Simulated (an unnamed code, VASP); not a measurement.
# NbWS4 in VASP and in the unnamed code

The input INCAR:

```
SYSTEM = NbWS4
PREC = Accurate
ENCUT = 600
EDIFF = 1E-6
ISMEAR = 0
SIGMA = 0.15
LREAL = .False.
LASPH = .True.
NELM = 80
ALGO = Normal
ISIF = 3
LWAVE = .False.
LCHARG = .False.
GGA = PE
IBRION = 2
NSW = 36
EDIFFG = -0.08
```

The input KPOINTS:

```
Automatic mesh
0
Gamma
  4 4 4
  0 0 0
```

The input POSCAR:

```
NbWS4
1.0
    1.6250000000      0.9381941900     13.3000000000
   -1.6250000000      0.9381941900     13.3000000000
    0.0000000000     -1.8763883700     13.3000000000
Nb W S
1 1 4
Direct
    0.0000000000      0.0000000000      0.0000000000
    0.5000000000      0.5000000000      0.5000000000
    0.8726000000      0.8726000000      0.8726000000
    0.7940000000      0.7940000000      0.7940000000
    0.3726000000      0.3726000000      0.3726000000
    0.2940000000      0.2940000000      0.2940000000
```

Input for the unnamed code:

```yaml
crystal:
  lattice:
    - [1.625, 0.93819419, 13.3]
    - [-1.625, 0.93819419, 13.3]
    - [0.0, -1.87638837, 13.3]
  atoms:
    - { symbol: Nb, position: [0.0, 0.0, 0.0] }
    - { symbol: W, position: [0.5, 0.5, 0.5] }
    - { symbol: S, position: [0.8726, 0.8726, 0.8726] }
    - { symbol: S, position: [0.794, 0.794, 0.794] }
    - { symbol: S, position: [0.3726, 0.3726, 0.3726] }
    - { symbol: S, position: [0.294, 0.294, 0.294] }
basis:
  ecutwfc: 420
kpoints:
  mp_grid: { grid: [4, 4, 4] }
hamiltonian:
  xc: pbe
scf:
  occupations: { method: gaussian, width: 0.15 }
  lower_state_search: "off"
output:
  forces: true
  stress: true
  eigenvalues: true
relax:
  adjacent_minimum: "off"
  f_tol: 0.08
  max_steps: 16
  cell: { stress_tol: 0.8 }
```

Alike in both runs: task relaxation of cell and atoms; functional PBE; k mesh 4 × 4 × 4; occupations gaussian, width 0.15 eV; no spin polarisation.

|  | VASP | unnamed code |
| --- | --- | --- |
| version | VASP 6.6.1 | unnamed code |
| potentials or method | VASP PAW PBE potentials, release 64 (Nb_sv, W_sv, S) | scalar-relativistic, plane waves, PAW |
| plane-wave cutoff (eV) | 600 | 420 |
| valence electrons in the cell | 51 | 51 |

The unnamed code gave:

```
gap on the k mesh at the Fermi level, each at its own relaxed structure (eV)  : none
relaxed volume (Å³/atom)                                                      : 20.60
relaxed length of the cell vector where the two differ most in proportion (Å) : 13.535
```

Question: What did VASP give for the same quantities?

Answer: gap on the k mesh at the Fermi level, each at its own relaxed structure (eV): none; relaxed volume (Å³/atom): 20.46; relaxed length of the cell vector where the two differ most in proportion (Å): 13.443.

A gap of «none» marks a metal or a gap that the smearing closes.

The k mesh is coarse, so the values compare programs but aren't converged. Spin-orbit coupling is off throughout.

How long it took:

|  | VASP | unnamed code |
| --- | --- | --- |
| wall time | not given | 67 s |
| run on | 1 core | 1 thread |
| processor | AMD EPYC 9R45 (Zen 5) | Intel Xeon at 2.5 GHz (Skylake/Cascade Lake) |
| launch command | `mpirun -np 1 vasp_std > vasp.out` | `dft run input.yaml --threads 1 --pin off --max-ram 2560MiB --backend cpu --events-out ev --progress --plain --runs-dir out` |

Each run was timed once on a shared host, so it is rough. The unnamed code's time covers its whole relaxation, of 5 steps. The unnamed code was a development build. These times show the scale of the cost.
